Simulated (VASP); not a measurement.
# CuI (F-43m) in VASP: G0W0 quasiparticle levels with PBE

Aim: the G0W0 quasiparticle levels of CuI with PBE.

All numbers are computed with VASP 6.6.1; they aren't measurements. Logs are shortened: lines on timing, memory, paths and dates and some standing lists are left out, and cuts for length are marked.

## (1) The cell of the first run

It takes space group F-43m (No. 216, cubic). The conventional cell has a = 6.063 Å, b = 6.063 Å, c = 6.063 Å, α = 90.00°, β = 90.00°, γ = 90.00°. Within 3.5 Å of Cu (site symmetry -43m) lie 4 I at 2.63 Å. Within 3.5 Å of I (site symmetry -43m) lie 4 Cu at 2.63 Å.

## (2) G0W0 quasiparticle levels, PBE

The input, POSCAR:

```
CuI
1.0
    0.0000000000      3.0315000000      3.0315000000
    3.0315000000      0.0000000000      3.0315000000
    3.0315000000      3.0315000000      0.0000000000
Cu I
1 1
Direct
    0.7500000000      0.7500000000      0.7500000000
    0.0000000000      0.0000000000      0.0000000000
```

The input, INCAR.step1:

```
ALGO = Normal
EDIFF = 1E-8
ENCUT = 500
GGA = PE
ISMEAR = 0
LASPH = T
LCHARG = F
LREAL = F
LWAVE = T
NELM = 80
PREC = Accurate
SIGMA = 0.01
```

The input, INCAR.step2:

```
ALGO = Exact
EDIFF = 1E-8
ENCUT = 500
GGA = PE
ISMEAR = 0
ISTART = 1
LASPH = T
LCHARG = F
LOPTICS = T
LREAL = F
LWAVE = T
NBANDS = 89
NELM = 1
PREC = Accurate
SIGMA = 0.01
```

The input, INCAR.step3:

```
ALGO = EVGW0
EDIFF = 1E-8
ENCUT = 500
ENCUTGW = 100.0
GGA = PE
ISMEAR = 0
ISTART = 1
LASPH = T
LCHARG = F
LREAL = F
LWAVE = F
NBANDS = 89
NBANDSGW = 17
NELMGW = 1
NOMEGA = 96
OMEGAMAX = 20
PREC = Accurate
PRECFOCK = Fast
SIGMA = 0.01
```

The input, KPOINTS:

```
k-points
0
Gamma
  6 6 6
```

Potentials or basis: VASP PAW PBE potentials, release 64 (Cu_GW, I_GW).

Launch:

```
$ cat potpaw_PBE.64/Cu_GW/POTCAR potpaw_PBE.64/I_GW/POTCAR > POTCAR
$ cp INCAR.step1 INCAR
$ mpirun -np 1 vasp_std > vasp.out
$ cp INCAR.step2 INCAR
$ mpirun -np 1 vasp_std > vasp.out
$ cp INCAR.step3 INCAR
$ mpirun -np 1 vasp_std > vasp.out
```

OUTCAR:

```text
EDIFF = 1E-8
   ENCUT = 500
   ENCUTGW = 100.0
   GGA = PE
   ISMEAR = 0
   ISTART = 1
   LASPH = T
   LREAL = F
   NELMGW = 1
   PREC = Accurate
   PRECFOCK = Fast

 ion  position               nearest neighbor table
   1  0.750  0.750  0.750-   2 2.63   2 2.63   2 2.63   2 2.63
   2  0.000  0.000  0.000-   1 2.63   1 2.63   1 2.63   1 2.63

  LATTYP: Found a face centered cubic cell.
 ALAT       =     6.0630000000

  Lattice vectors:

 A1 = (   0.0000000000,   3.0315000000,   3.0315000000)
 A2 = (   3.0315000000,   0.0000000000,   3.0315000000)
 A3 = (   3.0315000000,   3.0315000000,   0.0000000000)

Analysis of symmetry for initial positions (statically):
=====================================================================
 Subroutine PRICEL returns:
 Original cell was already a primitive cell.

 Routine SETGRP: Setting up the symmetry group for a
 face centered cubic supercell.

 Subroutine GETGRP returns: Found 24 space group operations
 (whereof 24 operations were pure point group operations)
 out of a pool of 48 trial point group operations.

The static configuration has the point symmetry T_d .

Analysis of symmetry for dynamics (positions and initial velocities):
=====================================================================
 Subroutine PRICEL returns:
 Original cell was already a primitive cell.

 Routine SETGRP: Setting up the symmetry group for a
 face centered cubic supercell.

 Subroutine GETGRP returns: Found 24 space group operations
 (whereof 24 operations were pure point group operations)
 out of a pool of 48 trial point group operations.

The dynamic configuration has the point symmetry T_d .

 Subroutine INISYM returns: Found 24 space group operations
 (whereof 24 operations are pure point group operations),
 and found     1 'primitive' translations

----------------------------------------------------------------------------------------

                                     Primitive cell

  volume of cell :      55.7189

  direct lattice vectors                    reciprocal lattice vectors
     0.000000000  3.031500000  3.031500000    -0.164934851  0.164934851  0.164934851
     3.031500000  0.000000000  3.031500000     0.164934851 -0.164934851  0.164934851
     3.031500000  3.031500000  0.000000000     0.164934851  0.164934851 -0.164934851

  length of vectors
     4.287188414  4.287188414  4.287188414     0.285675541  0.285675541  0.285675541

  position of ions in fractional coordinates (direct lattice)
     0.750000000  0.750000000  0.750000000
     0.000000000  0.000000000  0.000000000

  ion indices of the primitive-cell ions
   primitive index   ion index
                 1           1
                 2           2

----------------------------------------------------------------------------------------

 KPOINTS: k-points

Automatic generation of k-mesh.
 Grid dimensions read from file:
 generate k-points for:    6    6    6

 Generating k-lattice:

  Cartesian coordinates                     Fractional coordinates (reciprocal lattice)
    -0.027489142  0.027489142  0.027489142     0.166666667  0.000000000  0.000000000
     0.027489142 -0.027489142  0.027489142     0.000000000  0.166666667  0.000000000
     0.027489142  0.027489142 -0.027489142     0.000000000  0.000000000  0.166666667

  Length of vectors
     0.047612590  0.047612590  0.047612590

  Shift w.r.t. Gamma in fractional coordinates (k-lattice)
     0.000000000  0.000000000  0.000000000

 Subroutine IBZKPT returns following result:
 ===========================================

 Found     16 irreducible k-points:

 Following reciprocal coordinates:
            Coordinates               Weight
  0.000000  0.000000  0.000000      1.000000
  0.166667  0.000000  0.000000      8.000000
  0.333333  0.000000  0.000000      8.000000
  0.500000  0.000000  0.000000      4.000000
  0.166667  0.166667  0.000000      6.000000
  0.333333  0.166667  0.000000     24.000000
[... 8 lines left out ...]
 -0.333333  0.333333  0.166667     24.000000
 -0.333333  0.500000  0.166667     12.000000
   k-points           NKPTS =     16   k-points in BZ     NKDIM =    216   number of bands    NBANDS=     89
   number of dos      NEDOS =    301   number of ions     NIONS =      2
   total plane-waves  NPLWV =  32768
   dimension x,y,z NGX =    32 NGY =   32 NGZ =   32
   dimension x,y,z NGXF=    64 NGYF=   64 NGZF=   64
   ions per type =               1   1
   NGX,Y,Z   is equivalent  to a cutoff of  12.41, 12.41, 12.41 a.u.
   NGXF,Y,Z  is equivalent  to a cutoff of  24.82, 24.82, 24.82 a.u.
 SYSTEM =  unknown system
   PREC   = accura    normal or accurate (medium, high low for compatibility)
   ISTART =      1    job   : 0-new  1-cont  2-samecut
   ICHARG =      0    charge: 1-file 2-atom 10-const
   ISPIN  =      1    spin polarized calculation?
   LNONCOLLINEAR =      F non collinear calculations
   LSORBIT =      F    spin-orbit coupling
   LASPH  =      T    aspherical Exc in radial PAW
   ENCUT  =  500.0 eV  36.75 Ry    6.06 a.u.   7.82  7.82  7.82*2*pi/ulx,y,z
   NELM   =     60;   NELMIN=  2; NELMDL=  0     # of ELM steps
   EDIFF  = 0.1E-07   stopping-criterion for ELM
   LREAL  =      F    real-space projection
   EDIFFG = 0.1E-06   stopping-criterion for IOM
   NSW    =      0    number of steps for IOM
   IBRION =     -1    ionic relax: 0-MD 1-quasi-New 2-CG
   NFREE  =      0    steps in history (QN), initial steepest desc. (CG)
   ISIF   =      0    stress and relaxation
   ISYM   =      3    0-nonsym 1-usesym 2-fastsym
   POTIM  = 0.5000    time-step for ionic-motion
   TEBEG  =    0.0;   TEEND  =   0.0 temperature during run
   PSTRESS=    0.0 pullay stress
   NELECT =      18.0000    total number of electrons
   NUPDOWN=      -1.0000    fix difference up-down
   EMIN   =  10.00;   EMAX   =-10.00  energy-range for DOS
   EFERMI =   0.00;   METHOD = LEGACY
   ISMEAR =     0;   SIGMA  =   0.01  broadening in eV -4-tet -1-fermi 0-gaus
   EFERMI_NEDOS =   21; number of points for ismear=-14 and -15
   IALGO  =     38    algorithm
   IMIX   =      4    mixing-type and parameters
     AMIX     =   0.40;   BMIX     =  1.00
     AMIX_MAG =   1.60;   BMIX_MAG =  1.00
  volume/ion in A,a.u.               =      27.86       188.00
  Fermi-wavevector in a.u.,A,eV,Ry     =   1.123306  2.122741 17.168055  1.261816
  Thomas-Fermi vector in A             =   2.259971
   LORBIT       =      0    0 simple, 1 ext, 2 COOP (PROOUT), +10 PAW based schemes
   GGA     = PE    functional components
   LHFCALC =     T    Hartree Fock is set to
   PRECFOCK=fast      Normal, Fast or Accurate (Low or Medium for compatibility)
   ENCUT4O =  -1.0   cutoff for four orbital integrals eV
   NKREDX  =     1    reduce k-point grid by
   NKREDY  =     1    reduce k-point grid by
   NKREDZ  =     1    reduce k-point grid by
   AEXX    =    1.0000 exact exchange contribution
   HFSCREEN=    0.0000 screening length (either q_TF or 0.3 A-1)
   HFSCREENC=   0.0000 screening length for correlation (either q_TF or 0.3 A-1)
   ENCUTFOCK=  -1.0 apply spherical cutoff to Coloumb kernel
   IVDW    =     0    specifies the selected vdW correction
   LEPSILON=     F    determine dielectric tensor
   LRPA    =     F    only Hartree local field effects (RPA)
   LRPAFORCE           =     F    calculate RPA forces
   ENCUTGW             = 100.0    cutoff for response function in eV
   ENCUTGWSOFT         =  80.0    soft cutoff for Coulomb kernel in GW response function in eV
   ENCUTLF             =  -1.0    cutoff for local field effects
   NELMGW              =     1    number of iterations in solving QP/BSE equation
   NELMHF              =     1    number of iterations in the inner HF iteration
   NKREDLFX            =     1    NKREDLFY  =   1   NKREDLFZ  =   1
 non-spin polarized calculation
 Gauss-broadening in eV      SIGMA  =   0.01
  energy-cutoff  :      500.00
  volume of cell :       55.72
 maximum number of plane-waves:      1428
  NGX = 18; NGY = 18; NGZ = 18
   NGX = 15   NGY = 15   NGZ = 15
 maximum number of plane-waves:       138
 NGX is ok and might be reduce to    18

 QP shifts <psi_nk| G(iteration)W_0 |psi_nk>: iteration 1
 for sc-GW calculations column KS-energies equals QP-energies in previous step
 and V_xc(KS)=  KS-energies - (<T + V_ion + V_H > + <T+V_H+V_ion>^1  + <V_x>^1)

 k-point   1 :       0.0000    0.0000    0.0000
  band No.  KS-energies  QP-energies   sigma(KS)   V_xc(KS)     V^pw_x(r,r')   Z            occupation Imag(sigma)

      1     -10.0584     -10.4921     -12.6058     -11.9582     -19.0367       0.6698       2.0000       1.1446
      2       0.3197      -0.3239     -15.2713     -14.2995     -20.5670       0.6623       2.0000       0.1692
      3       0.3197      -0.3239     -15.2713     -14.2995     -20.5670       0.6623       2.0000       0.1692
      4       0.3197      -0.3239     -15.2713     -14.2995     -20.5670       0.6623       2.0000       0.1692
      5       2.1179       1.3976     -20.0111     -18.8731     -28.3562       0.6330       2.0000       0.1619
      6       2.1179       1.3976     -20.0111     -18.8731     -28.3562       0.6330       2.0000       0.1619
[... 9 lines left out ...]
     16      13.6809      14.1218      -9.7462     -10.3291      -5.3078       0.7565       0.0000      -0.2371
     17      14.8157      14.9271      -7.4272      -7.5752      -2.4125       0.7526       0.0000      -0.3465

 k-point   2 :       0.1667    0.0000    0.0000
  band No.  KS-energies  QP-energies   sigma(KS)   V_xc(KS)     V^pw_x(r,r')   Z            occupation Imag(sigma)

      1      -9.9334     -10.3563     -12.6543     -12.0316     -19.0479       0.6791       2.0000       1.1306
      2      -0.1866      -0.8366     -13.5793     -12.6246     -17.7003       0.6808       2.0000       0.1603
      3       0.3287      -0.3185     -15.1323     -14.1612     -20.2720       0.6664       2.0000       0.1641
      4       0.3287      -0.3185     -15.1323     -14.1612     -20.2720       0.6664       2.0000       0.1641
      5       2.1090       1.3907     -19.9729     -18.8370     -28.3104       0.6324       2.0000       0.1625
      6       2.1090       1.3907     -19.9729     -18.8370     -28.3104       0.6324       2.0000       0.1625
[... 9 lines left out ...]
     16      13.1003      13.3384      -7.4376      -7.7507      -2.4551       0.7605       0.0000      -0.2517
     17      14.5346      14.7447      -7.6453      -7.9227      -2.6499       0.7574       0.0000      -0.3229

 k-point   3 :       0.3333    0.0000    0.0000
  band No.  KS-energies  QP-energies   sigma(KS)   V_xc(KS)     V^pw_x(r,r')   Z            occupation Imag(sigma)
[... 253 lines left out ...]
      1      -9.3661      -9.7083     -12.9189     -12.4219     -19.1481       0.6887       2.0000       1.0240
      2      -1.2322      -1.9365     -11.5893     -10.6001     -14.4449       0.7120       2.0000       0.1799
      3      -0.4575      -1.1841     -12.5492     -11.5143     -15.9583       0.7021       2.0000       0.1503
      4       0.2317      -0.4585     -13.4750     -12.4896     -17.0810       0.7004       2.0000       0.1267
      5       2.0263       1.3211     -19.6164     -18.4976     -27.8981       0.6303       2.0000       0.1722
      6       2.1194       1.4063     -19.8022     -18.6777     -28.0541       0.6341       2.0000       0.1640
[... 9 lines left out ...]
     16      15.9410      16.5008      -9.5276     -10.2622      -4.3043       0.7620       0.0000      -0.4800
     17      16.5689      16.8655      -8.0847      -8.4748      -2.8090       0.7602       0.0000      -0.4706

 k-point  16 :      -0.3333    0.5000    0.1667
  band No.  KS-energies  QP-energies   sigma(KS)   V_xc(KS)     V^pw_x(r,r')   Z            occupation Imag(sigma)

      1      -9.3174      -9.6508     -12.9422     -12.4566     -19.1578       0.6867       2.0000       1.0126
      2      -1.3292      -2.0197     -11.7306     -10.7504     -14.7817       0.7045       2.0000       0.1895
      3      -0.3179      -1.0401     -12.5536     -11.5285     -15.8182       0.7045       2.0000       0.1407
      4       0.1389      -0.5802     -12.6863     -11.6839     -15.6353       0.7174       2.0000       0.1141
      5       2.0719       1.3744     -19.8250     -18.7201     -28.1182       0.6313       2.0000       0.1684
      6       2.0756       1.3474     -18.6341     -17.4972     -26.3344       0.6406       2.0000       0.1643
[... 9 lines left out ...]
     16      16.0536      16.3466      -8.7352      -9.1234      -3.6052       0.7550       0.0000      -0.4435
     17      16.3446      16.9152      -9.0777      -9.8273      -3.7914       0.7611       0.0000      -0.4662
```

Wall time 9.1 min (1 thread of Intel Xeon 6975P-C (Granite Rapids), shared host); peak memory 0.86 GiB.

Results:

```yaml
Quasiparticle_gap: 2.28 eV
Least_direct_quasiparticle_gap: 2.28 eV
Band_gap_of_the_starting_levels_on_the_mesh: 1.11 eV
Least_direct_gap_of_the_starting_levels_on_the_mesh: 1.11 eV
```

Caveat: bands, screening cutoff and mesh are small and nothing is extrapolated, so the quasiparticle values aren't converged; spin-orbit coupling is left out, which moves the levels of the heavy elements.
